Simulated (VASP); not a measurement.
# HfSiO4 (I4_1/amd) in VASP: further runs

HfSiO4 is run at these levels: PBE; tasks: single point.

Everything below comes from runs of VASP 6.6.1. Logs are shortened: lines on timing, memory, paths and dates and some standing lists are left out, and cuts for length are marked.

## 1. The cell of the first run

The structure is tetragonal, space group I4_1/amd (No. 141). Conventional cell: a = 6.572 Å, b = 6.572 Å, c = 5.963 Å, α = 90.00°, β = 90.00°, γ = 90.00°. Within 2.8 Å of Hf (site symmetry -4m2) lie 8 O at 2.11 to 2.26 Å. Within 2.2 Å of Si (site symmetry -4m2) lie 4 O at 1.63 Å. O (site symmetry m) has 1 Si at 1.63 Å and 2 Hf at 2.11 to 2.26 Å within 2.3 Å.

## 2. Single point, PBE

INCAR

```
ALGO = Normal ; EDIFF = 1E-6
ENCUT = 520 ; GGA = PE
ISIF = 2 ; ISMEAR = -1
LASPH = True ; LCHARG = False
LREAL = False ; LWAVE = False
NBANDS = 50 ; NELM = 100
PREC = Accurate ; SIGMA = 0.02
```

KPOINTS

```
k-points
0
Gamma
  7 7 7
```

POSCAR

```
HfSiO4
1.0
   -3.2862500000      3.2862500000      2.9816000000
    3.2862500000     -3.2862500000      2.9816000000
    3.2862500000      3.2862500000     -2.9816000000
Hf Si O
2 2 8
Direct
    0.7500000000      0.2500000000      0.5000000000
    0.0000000000      0.0000000000      0.0000000000
    0.2500000000      0.7500000000      0.5000000000
    0.5000000000      0.5000000000      0.0000000000
    0.1340001292      0.3192780734      0.8147220558
    0.0692780734      0.7545560176      0.6852779442
    0.5045560176      0.3192780734      0.1852779442
    0.0692780734      0.3840001292      0.3147220558
    0.6159998708      0.9307219266      0.6852779442
    0.6807219266      0.8659998708      0.1852779442
    0.2454439824      0.9307219266      0.3147220558
    0.6807219266      0.4954439824      0.8147220558
```

Potentials or basis: VASP PAW PBE potentials, release 64 (Hf_pv, Si, O).

Started as:

```bash
$ cat potpaw_PBE.64/Hf_pv/POTCAR potpaw_PBE.64/Si/POTCAR potpaw_PBE.64/O/POTCAR > POTCAR
$ mpirun -np 1 vasp_std > vasp.out
```

OUTCAR:

```text
EDIFF = 1E-6
   ENCUT = 520
   GGA = PE
   ISIF = 2
   ISMEAR = -1
   LASPH = True
   LREAL = False
   NELM = 100
   PREC = Accurate

 ion  position               nearest neighbor table
   1  0.750  0.250  0.500-   5 2.11   7 2.11  10 2.11  12 2.11   9 2.26   6 2.26   8 2.26  11 2.26
                             3 2.98   3 2.98   2 3.61   2 3.61   2 3.61   2 3.61
   2  0.000  0.000  0.000-   6 2.11   8 2.11   9 2.11  11 2.11   7 2.26  10 2.26   5 2.26  12 2.26
                             4 2.98   4 2.98   1 3.61   1 3.61   1 3.61   1 3.61
   3  0.250  0.750  0.500-   6 1.63  11 1.63   9 1.63   8 1.63   1 2.98   1 2.98
   4  0.500  0.500  0.000-   7 1.63  12 1.63  10 1.63   5 1.63   2 2.98   2 2.98
   5  0.134  0.319  0.815-   4 1.63   1 2.11   2 2.26
   6  0.069  0.755  0.685-   3 1.63   2 2.11   1 2.26
   7  0.505  0.319  0.185-   4 1.63   1 2.11   2 2.26
   8  0.069  0.384  0.315-   3 1.63   2 2.11   1 2.26
   9  0.616  0.931  0.685-   3 1.63   2 2.11   1 2.26
  10  0.681  0.866  0.185-   4 1.63   1 2.11   2 2.26
  11  0.245  0.931  0.315-   3 1.63   2 2.11   1 2.26
  12  0.681  0.495  0.815-   4 1.63   1 2.11   2 2.26

  LATTYP: Found a body centered tetragonal cell.
 ALAT       =     6.5725000000
 C/A-ratio  =     0.9072955496

  Lattice vectors:

 A1 = (  -3.2862500000,   3.2862500000,   2.9816000000)
 A2 = (   3.2862500000,  -3.2862500000,   2.9816000000)
 A3 = (   3.2862500000,   3.2862500000,  -2.9816000000)

Analysis of symmetry for initial positions (statically):
=====================================================================
 Subroutine PRICEL returns:
 Original cell was already a primitive cell.

 Routine SETGRP: Setting up the symmetry group for a
 body centered tetragonal supercell.

 Subroutine GETGRP returns: Found 16 space group operations
 (whereof  8 operations were pure point group operations)
 out of a pool of 16 trial point group operations.

The static configuration has the point symmetry D_2d.
 The point group associated with its full space group is D_4h.

Analysis of symmetry for dynamics (positions and initial velocities):
=====================================================================
 Subroutine PRICEL returns:
 Original cell was already a primitive cell.

 Routine SETGRP: Setting up the symmetry group for a
 body centered tetragonal supercell.

 Subroutine GETGRP returns: Found 16 space group operations
[... 134 lines left out ...]
   PSTRESS=    0.0 pullay stress
   NELECT =      76.0000    total number of electrons
   NUPDOWN=      -1.0000    fix difference up-down
   EMIN   =  10.00;   EMAX   =-10.00  energy-range for DOS
   EFERMI =   0.00;   METHOD = LEGACY
   ISMEAR =    -1;   SIGMA  =   0.02  broadening in eV -4-tet -1-fermi 0-gaus
   EFERMI_NEDOS =   21; number of points for ismear=-14 and -15
   IALGO  =     38    algorithm
   IMIX   =      4    mixing-type and parameters
     AMIX     =   0.40;   BMIX     =  1.00
     AMIX_MAG =   1.60;   BMIX_MAG =  1.00
  volume/ion in A,a.u.               =      10.73        72.43
  Fermi-wavevector in a.u.,A,eV,Ry     =   1.373122  2.594825 25.653301  1.885464
  Thomas-Fermi vector in A             =   2.498668
   LORBIT       =      0    0 simple, 1 ext, 2 COOP (PROOUT), +10 PAW based schemes
   GGA     = PE    functional components
   LHFCALC =     F    Hartree Fock is set to
   AEXX    =    0.0000 exact exchange contribution
   IVDW    =     0    specifies the selected vdW correction
   LEPSILON=     F    determine dielectric tensor
   LRPA    =     F    only Hartree local field effects (RPA)
 non-spin polarized calculation
  energy-cutoff  :      520.00
  volume of cell :      128.80
 maximum number of plane-waves:      3487
 NGX is ok and might be reduce to    42
   NGX = 21   NGY = 21   NGZ = 21

 number of electron      76.0000001 magnetization

 Free energy of the ion-electron system (eV)
  ---------------------------------------------------
  ext. energy  EPLUGINS =         0.00000000
  ---------------------------------------------------
  free energy    TOTEN  =      -108.61473658 eV

  energy without entropy =     -108.61473658  energy(sigma->0) =     -108.61473658

 E-fermi :   3.7769     XC(G=0): -11.0965

 val. band max:        3.3127950792   @ k =   0.0000   0.0000   0.0000
 cond. band min:       8.7326358198   @ k =   0.2857   0.2857   0.1429
 fundamental gap:      5.4198407406
 Fermi energy:         3.7768928879

 k-point     1 :       0.0000    0.0000    0.0000
  band No.  band energies     occupation
      1     -25.9955      2.00000
      2     -25.9955      2.00000
      3     -25.9226      2.00000
      4     -25.9104      2.00000
      5     -25.8149      2.00000
      6     -25.8149      2.00000
[... 1261 lines left out ...]
     49      12.7590      0.00000
     50      13.0000      0.00000

 [... further k-points ...]

------------------------ aborting loop because EDIFF is reached ----------------------------------------

  FORCE on cell =-STRESS in cart. coord.  units (eV):
  Direction    XX          YY          ZZ          XY          YZ          ZX
  --------------------------------------------------------------------------------------
  -------------------------------------------------------------------------------------
  Total        3.9709967      3.9709967      4.8203737      0.0000000     -0.0000000      0.0000000
  in kB       49.3968826     49.3968826     59.9626362      0.0000000     -0.0000000      0.0000000
  external PRESSURE =      52.9188005 kB  Pullay stress =       0.0000000 kB

 VOLUME and BASIS-vectors are now :
 -----------------------------------------------------------------------------
  energy-cutoff  :      520.00
  volume of cell :      128.80
      direct lattice vectors                 reciprocal lattice vectors
    -3.286250000  3.286250000  2.981600000     0.000000000  0.152149106  0.167695197
     3.286250000 -3.286250000  2.981600000     0.152149106  0.000000000  0.167695197
     3.286250000  3.286250000 -2.981600000     0.152149106  0.152149106  0.000000000

 POSITION                                       TOTAL-FORCE (eV/Angst)
 -----------------------------------------------------------------------------------
     -0.00000      3.28625      1.49080        -0.000000      0.000000      0.000000
      0.00000      0.00000      0.00000        -0.000000      0.000000      0.000000
      3.28625     -0.00000      1.49080        -0.000000      0.000000      0.000000
      0.00000      0.00000      2.98160        -0.000000      0.000000      0.000000
      3.28625      2.06851     -1.07768        -0.000000     -0.136912     -0.140187
      4.50399      0.00000      0.41312         0.136912      0.000000     -0.140187
      0.00000      1.21774      1.90392        -0.000000      0.136912     -0.140187
      2.06851      0.00000      0.41312        -0.136912      0.000000     -0.140187
      3.28625      1.21774      2.56848         0.000000      0.136912      0.140187
      1.21774      0.00000      4.05928         0.136912      0.000000      0.140187
      3.28625     -1.21774      2.56848        -0.000000     -0.136912      0.140187
      2.06851      3.28625      1.07768        -0.136912      0.000000      0.140187
 -----------------------------------------------------------------------------------
    total drift:                               -0.000000     -0.000000      0.000000

  FREE ENERGIE OF THE ION-ELECTRON SYSTEM (eV)
  ---------------------------------------------------
  free  energy   TOTEN  =      -108.6147365805 eV

  energy  without entropy=     -108.6147365805  energy(sigma->0) =     -108.61473658
```

Wall time 5.8 min (1 thread of Intel Xeon Platinum 8175M at 2.50GHz (Skylake/Cascade Lake), shared host); peak memory 0.38 GiB.

Results:

```
Free energy            : -108.6147 eV
Pressure               : 5.3 GPa
Largest force          : 0.196 eV/Å
Band gap on the k mesh : 5.42 eV (least direct gap 5.80 eV)
```

Forces in eV/Å, atoms in the order of the input:
```
Hf   0.000  0.000  0.000
Hf   0.000  0.000  0.000
Si   0.000  0.000  0.000
Si   0.000  0.000  0.000
O    0.000 -0.137 -0.140
O    0.137  0.000 -0.140
O    0.000  0.137 -0.140
O   -0.137  0.000 -0.140
O    0.000  0.137  0.140
O    0.137  0.000  0.140
O    0.000 -0.137  0.140
O   -0.137  0.000  0.140
```

Levels at points of the mesh, in eV from the valence-band top:
```
           k point  band 36  band 37  band 38  band 39  band 40  band 41
(0.00, 0.00, 0.00)    -0.59    -0.56     0.00     5.82     6.11     6.21
```

Caveat: the cell stands under pressure; spin-orbit coupling is left out, which moves the levels of the heavy elements.

## 3. Single point, PBE (z stretched by +1 %, then relaxed in part)

INCAR

```
PREC     = Accurate       # precision mode
ENCUT    = 520            # plane-wave cutoff, eV
EDIFF    = 1E-6           # SCF threshold, eV
ISMEAR   = -1             # smearing method
SIGMA    = 0.02           # smearing width, eV
LREAL    = False          # projectors in reciprocal space
LASPH    = True           # aspherical terms in the spheres
NELM     = 60             # most SCF steps
ALGO     = Normal         # electronic algorithm
ISIF     = 2              # what is computed and relaxed
LWAVE    = False          # write WAVECAR
LCHARG   = False          # write CHGCAR
GGA      = PE             # functional
NBANDS   = 50             # bands
```

KPOINTS

```
regular mesh
0
Gamma
  7 7 7
```

POSCAR

```
HfSiO4
1.0
   -3.2862500000      3.2862500000      3.0114160000
    3.2862500000     -3.2862500000      3.0114160000
    3.2862500000      3.2862500000     -3.0114160000
Hf Si O
2 2 8
Direct
    0.7500000000      0.2500000000      0.5000000000
    0.0000000000      0.0000000000      0.0000000000
    0.2500000000      0.7500000000      0.5000000000
    0.5000000000      0.5000000000      0.0000000000
    0.1343891808      0.3194918679      0.8148973129
    0.0694918679      0.7545945550      0.6851026871
    0.5045945550      0.3194918679      0.1851026871
    0.0694918679      0.3843891808      0.3148973129
    0.6156108192      0.9305081321      0.6851026871
    0.6805081321      0.8656108192      0.1851026871
    0.2454054450      0.9305081321      0.3148973129
    0.6805081321      0.4954054450      0.8148973129
```

Potentials or basis: VASP PAW PBE potentials, release 64 (Hf_pv, Si, O).

Started as:

```bash
$ cat potpaw_PBE.64/Hf_pv/POTCAR potpaw_PBE.64/Si/POTCAR potpaw_PBE.64/O/POTCAR > POTCAR
$ mpirun -np 1 vasp_std > vasp.out
```

Run time: 6.7 min. Hardware: 1 thread of Intel Xeon Platinum 8175M at 2.50GHz (Skylake/Cascade Lake), shared host; peak memory 0.38 GiB.

The run converged. Its results:

- Free energy: -108.6428 eV
- Pressure: 2.7 GPa
- Largest force: 0.193 eV/Å
- Band gap on the k mesh: 5.37 eV (least direct gap 5.77 eV)

Forces on the atoms (eV/Å):
```
Hf   0.000  0.000  0.000
Hf   0.000  0.000  0.000
Si   0.000  0.000  0.000
Si   0.000  0.000  0.000
O    0.000 -0.139 -0.134
O    0.139  0.000 -0.134
O    0.000  0.139 -0.134
O   -0.139  0.000 -0.134
O    0.000  0.139  0.134
O    0.139  0.000  0.134
O    0.000 -0.139  0.134
O   -0.139  0.000  0.134
```

Stress tensor (GPa, compression positive):
```
3.38 0.00 0.00
0.00 3.38 0.00
0.00 0.00 1.24
```

Levels at points of the mesh, in eV from the valence-band top:
```
           k point  band 35  band 36  band 37  band 38  band 39  band 40  band 41  band 42
(0.00, 0.00, 0.00)    -0.56    -0.56    -0.55     0.00     5.79     6.05     6.09     6.17
```

Caveat: the cell differs from its parent crystal (z stretched by +1 %, then relaxed in part); spin-orbit coupling is left out, which moves the levels of the heavy elements. A k mesh can miss the band edges.

## 4. Single point, PBE (10.95 Å³/atom)

This run uses another cell than the first one, of 10.95 Å³/atom.

INCAR

```
SYSTEM = HfSiO4
ALGO = Normal
EDIFF = 1E-6
ENCUT = 520
GGA = PE
ISIF = 2
ISMEAR = -1
LASPH = .TRUE.
LCHARG = .FALSE.
LREAL = .FALSE.
LWAVE = .FALSE.
NBANDS = 50
NELM = 100
PREC = Accurate
SIGMA = 0.02
```

KPOINTS

```
k-points
0
G
  7 7 7
  0 0 0
```

POSCAR

```
HfSiO4
1.0
   -3.3080138793      3.3080138793      3.0013462708
    3.3080138793     -3.3080138793      3.0013462708
    3.3080138793      3.3080138793     -3.0013462708
Hf Si O
2 2 8
Direct
    0.7500000000      0.2500000000      0.5000000000
    0.0000000000      0.0000000000      0.0000000000
    0.2500000000      0.7500000000      0.5000000000
    0.5000000000      0.5000000000      0.0000000000
    0.1345243446      0.3191799836      0.8153443609
    0.0691799836      0.7538356227      0.6846556391
    0.5038356227      0.3191799836      0.1846556391
    0.0691799836      0.3845243446      0.3153443609
    0.6154756554      0.9308200164      0.6846556391
    0.6808200164      0.8654756554      0.1846556391
    0.2461643773      0.9308200164      0.3153443609
    0.6808200164      0.4961643773      0.8153443609
```

Started as:

```bash
$ cat potpaw_PBE.64/Hf_pv/POTCAR potpaw_PBE.64/Si/POTCAR potpaw_PBE.64/O/POTCAR > POTCAR
$ mpirun -np 1 vasp_std > vasp.out
```

Wall time 8.3 min (1 thread of Intel Xeon Platinum 8175M at 2.50GHz (Skylake/Cascade Lake), shared host); peak memory 0.39 GiB.

The run converged. Its results:

```yaml
Free_energy: -108.6621 eV
Pressure: 0.7 GPa
Largest_force: 0.193 eV/Å
Band_gap_on_the_k_mesh: 5.31 eV (least direct gap 5.67 eV)
```

Forces in eV/Å, atoms in the order of the input:
```
Hf   0.000  0.000  0.000
Hf   0.000  0.000  0.000
Si   0.000  0.000  0.000
Si   0.000  0.000  0.000
O    0.000 -0.131 -0.141
O    0.131  0.000 -0.141
O    0.000  0.131 -0.141
O   -0.131  0.000 -0.141
O    0.000  0.131  0.141
O    0.131  0.000  0.141
O    0.000 -0.131  0.141
O   -0.131  0.000  0.141
```

Stress tensor (GPa, compression positive):
```
0.61 0.00 0.00
0.00 0.61 0.00
0.00 0.00 0.81
```

Levels at points of the mesh, in eV from the valence-band top:
```tsv
k point	band 36	band 37	band 38	band 39	band 40	band 41
(0.00, 0.00, 0.00)	-0.59	-0.54	0.00	5.68	5.98	6.05
```

Caveat: spin-orbit coupling is left out, which moves the levels of the heavy elements.

## 5. Summary

| cell | gap on the mesh (eV) | pressure (GPa) | largest force (eV/Å) |
| --- | --- | --- | --- |
| a = 5.522 Å, angles 107.0, 107.0, 114.6°, 12 atoms, atomic positions A | 5.42 | 5.3 | 0.20 |
| a = 5.538 Å, angles 107.2, 107.2, 114.1°, 12 atoms, atomic positions B | 5.37 | 2.7 | 0.19 |
| a = 5.558 Å, angles 107.0, 107.0, 114.6°, 12 atoms, atomic positions C | 5.31 | 0.7 | 0.19 |

Alike in all rows: task single point; level PBE; potentials or basis VASP PAW PBE potentials, release 64 (Hf_pv, Si, O); no spin polarisation; k mesh 7 × 7 × 7; cutoff (eV) 520; smearing fermi-dirac 0.02 eV.

Caveats: spin-orbit coupling is left out, which moves the levels of the heavy elements; the cell stands under pressure (at least some runs).

Total energies depend on the potentials used, so only differences within one code and one set of settings carry meaning.
